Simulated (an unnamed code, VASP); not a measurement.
Two plane-wave programs on C21O

Contents of INCAR:

```
PREC = Accurate
ENCUT = 520
EDIFF = 1E-7
ISMEAR = 0
SIGMA = 0.05
LREAL = Auto
LASPH = T
NELM = 60
ALGO = Normal
ISIF = 2
LWAVE = F
LCHARG = F
LDIPOL = T
IDIPOL = 3
DIPOL = 0.5 0.5 0.302
GGA = PE
IVDW = 12
NBANDS = 62
```

Contents of KPOINTS:

```
Automatic mesh
0
Gamma
  5 8 1
```

POSCAR

```
C21O
1.0
    5.0304222913      0.0000000000      0.0000000000
    0.0000000000      3.5570457144      0.0000000000
    0.0000000000      0.0000000000     23.4251415636
C O
21 1
Direct
    0.2500000000      0.0000000000      0.1707567055
    0.7500000000      0.0000000000      0.1707567055
    0.0000000000      0.2500000000      0.1707567055
    0.5000000000      0.2500000000      0.1707567055
    0.0000000000      0.5000000000      0.2244428517
    0.5000000000      0.5000000000      0.2244428517
    0.2500000000      0.7500000000      0.2244428517
    0.7500000000      0.7500000000      0.2244428517
    0.2500000000      0.0023818349      0.2779881475
    0.7500000000      0.0023818349      0.2779881475
    0.0000000000      0.2476181651      0.2779881475
    0.5000000000      0.2476181651      0.2779881475
    0.0000000000      0.5094747643      0.3331640773
    0.5000000000      0.5094747643      0.3331640773
    0.2500000000      0.7405252357      0.3331640773
    0.7500000000      0.7405252357      0.3331640773
    0.2500000000      0.0286707462      0.3788724836
    0.7500000000      0.0286707462      0.3788724836
    0.0000000000      0.2213292538      0.3788724836
    0.5000000000      0.2213292538      0.3788724836
    0.5000000000      0.5286707462      0.5731082362
    0.5000000000      0.5286707462      0.5240156833
```

Input for the unnamed code:

```yaml
crystal:
  lattice:
    - [5.0304222913, 0.0, 0.0]
    - [0.0, 3.5570457144, 0.0]
    - [0.0, 0.0, 23.4251415636]
  atoms:
    - { symbol: C, position: [0.25, 0.0, 0.1707567055] }
    - { symbol: C, position: [0.75, 0.0, 0.1707567055] }
    - { symbol: C, position: [0.0, 0.25, 0.1707567055] }
    - { symbol: C, position: [0.5, 0.25, 0.1707567055] }
    - { symbol: C, position: [0.0, 0.5, 0.2244428517] }
    - { symbol: C, position: [0.5, 0.5, 0.2244428517] }
    - { symbol: C, position: [0.25, 0.75, 0.2244428517] }
    - { symbol: C, position: [0.75, 0.75, 0.2244428517] }
    - { symbol: C, position: [0.25, 0.0023818349, 0.2779881475] }
    - { symbol: C, position: [0.75, 0.0023818349, 0.2779881475] }
    - { symbol: C, position: [0.0, 0.2476181651, 0.2779881475] }
    - { symbol: C, position: [0.5, 0.2476181651, 0.2779881475] }
    - { symbol: C, position: [0.0, 0.5094747643, 0.3331640773] }
    - { symbol: C, position: [0.5, 0.5094747643, 0.3331640773] }
    - { symbol: C, position: [0.25, 0.7405252357, 0.3331640773] }
    - { symbol: C, position: [0.75, 0.7405252357, 0.3331640773] }
    - { symbol: C, position: [0.25, 0.0286707462, 0.3788724836] }
    - { symbol: C, position: [0.75, 0.0286707462, 0.3788724836] }
    - { symbol: C, position: [0.0, 0.2213292538, 0.3788724836] }
    - { symbol: C, position: [0.5, 0.2213292538, 0.3788724836] }
    - { symbol: O, position: [0.5, 0.5286707462, 0.5240156833] }
    - { symbol: C, position: [0.5, 0.5286707462, 0.5731082362] }
basis:
  ecutwfc: 420
kpoints:
  mp_grid: { grid: [5, 8, 1] }
hamiltonian:
  xc: pbe
  pseudopotentials: { kind: paw, paw: { folder: soft_1 } }
  dispersion: d3bj
scf:
  occupations: { method: gaussian, width: 0.05 }
output:
  forces: true
  eigenvalues: true
efield:
  axis: 3
  dipole_correction: true
  ramp_width: 0.04
```

Alike in both runs: task single point; functional PBE; dispersion D3(BJ); k mesh 5 × 8 × 1; occupations gaussian, width 0.05 eV; no spin polarisation.

```csv
,VASP,unnamed code
version,VASP 6.6.1,unnamed code
potentials or method,"VASP PAW PBE potentials, release 64 (C, O)","scalar-relativistic, plane waves, PAW"
plane-wave cutoff (eV),520,420
valence electrons in the cell,90,90
```

|  | VASP | unnamed code | unnamed code less VASP |
| --- | --- | --- | --- |
| gap on the k mesh at the Fermi level (eV) | none | none | - |
| rms of the force components (eV/Å) | 1.138 | 1.166 | +0.0277 |

A gap of «none» marks a metal or a gap that the smearing closes.

Noted on VASP's run: the standard files for N, O and F lose accuracy on very short bonds.

Run times:

- unnamed code: 51 s of wall time on 2 threads of an Arm Neoverse N1, started by `dft run input.yaml --threads 2 --pin off --max-ram 6144MiB --backend cpu --events-out ev --progress --plain --runs-dir out`.

Each time is that of a single run on a host shared with other jobs, which can slow it. A time includes anything else that the run computed. The unnamed code was a development build. These times show the scale of the cost.
